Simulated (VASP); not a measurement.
Wanted: the native input for a VASP 6.6.1 run.

```
Task                   : single point
Functional             : LDA
Potentials or basis    : VASP PAW LDA potentials, release 64 (Ni, O)
Cutoff                 : 600 eV
k mesh                 : 13 × 13 × 7
Occupations            : gaussian, width 0.05 eV
Spin                   : collinear spin, ferromagnetic start
Starting moments       : [1.0, 0.0, 0.0] μB
Dipole correction      : no
Further INCAR settings : ALGO = Normal; EDIFF = 1e-06; NBANDS = 22
```

The structure of NiO2 lies in POSCAR:

```
NiO2
1.0
    2.7987818650      0.0000000000      0.0000000000
   -1.3993909325      2.4238161948      0.0000000000
    0.0000000000      0.0000000000      4.6182730000
Ni O
1 2
Direct
    0.0000000000      0.0000000000      0.5000000000
    0.3333333333      0.6666666667      0.2939610000
    0.6666666667      0.3333333333      0.7038736884
```

These files were run (other wordings do the same):

INCAR

```
SYSTEM = NiO2
PREC = Accurate
ENCUT = 600
EDIFF = 1E-6
ISMEAR = 0
SIGMA = 0.05
LREAL = .False.
LASPH = .True.
NELM = 200
ALGO = Normal
ISIF = 2
LWAVE = .False.
LCHARG = .False.
ISPIN = 2
MAGMOM = 1 0 0
LORBIT = 11
LMAXMIX = 4
NBANDS = 22
GGA_COMPAT = .False.
```

KPOINTS

```
Automatic mesh
0
Gamma
  13 13 7
  0 0 0
```

Potentials or basis: VASP PAW LDA potentials, release 64 (Ni, O).

Launch:

```console
$ cat potpaw_LDA.64/Ni/POTCAR potpaw_LDA.64/O/POTCAR > POTCAR
$ mpirun -np 1 vasp_std > vasp.out
```

It gave:

```json
{
 "Pressure": "-9.9 GPa",
 "Largest force": "0.789 eV/Å",
 "Band gap on the k mesh": "0.82 eV (least direct gap 1.05 eV)",
 "Net moment": "0.00 μB per cell",
 "Valence electrons inside the program's atomic spheres": "Ni 9.55; O 4.88"
}
```

Caveat: the cell stands under tension; the moments typed at the start vanished in this run.

Run time: 5.4 min on 1 thread of Oxide Virtual Turin-like Processor, on a shared host, peak memory 0.23 GiB.
